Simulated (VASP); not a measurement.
Input of a VASP 6.6.1 run:

INCAR

```
SYSTEM = HfB
PREC = Accurate
ENCUT = 500
EDIFF = 1E-6
ISMEAR = 0
SIGMA = 0.15
LREAL = .False.
LASPH = .True.
NELM = 120
ALGO = Normal
ISIF = 2
LWAVE = .False.
LCHARG = .True.
GGA = PE
LELF = .True.
LVHAR = .True.
NBANDS = 14
GGA_COMPAT = .False.
```

Contents of KPOINTS:

```
regular mesh
0
Gamma
  18 18 18
  0 0 0
```

Contents of POSCAR:

```
HfB
1.0
    0.0000000000      2.3100000000      2.1945000000
    2.3100000000      0.0000000000      2.1945000000
    2.3100000000      2.3100000000      0.0000000000
Hf B
1 1
Direct
    0.5000000000      0.5000000000      0.5000000000
    0.0000000000      0.0000000000      0.0000000000
```

Potentials or basis: VASP PAW PBE potentials, release 64 (Hf_pv, B).

Run with:

```console
$ cat potpaw_PBE.64/Hf_pv/POTCAR potpaw_PBE.64/B/POTCAR > POTCAR
$ mpirun -np 1 vasp_std > vasp.out
```

(1) What does it give for the pressure?

(2) Estimate the band gap on the k mesh.

Answers

(1) 47.5 GPa.

(2) zero (an odd number of electrons rules out a gap without spin polarisation).

Caveat: the cell differs from its parent crystal (strain +0.000 along x and y, -0.050 along z); the stress differs along the axes, from 37 to 69 GPa; spin-orbit coupling is left out, which moves the levels of the heavy elements; an odd number of electrons without spin polarisation forces a metal; a magnetic or distorted state may lie lower.

Time and hardware: the PBE single point behind this (2 atoms in its input) needed 60 s (wall time) on one MPI rank of Intel Xeon 8481C. The host was shared with other jobs, which can slow a run.
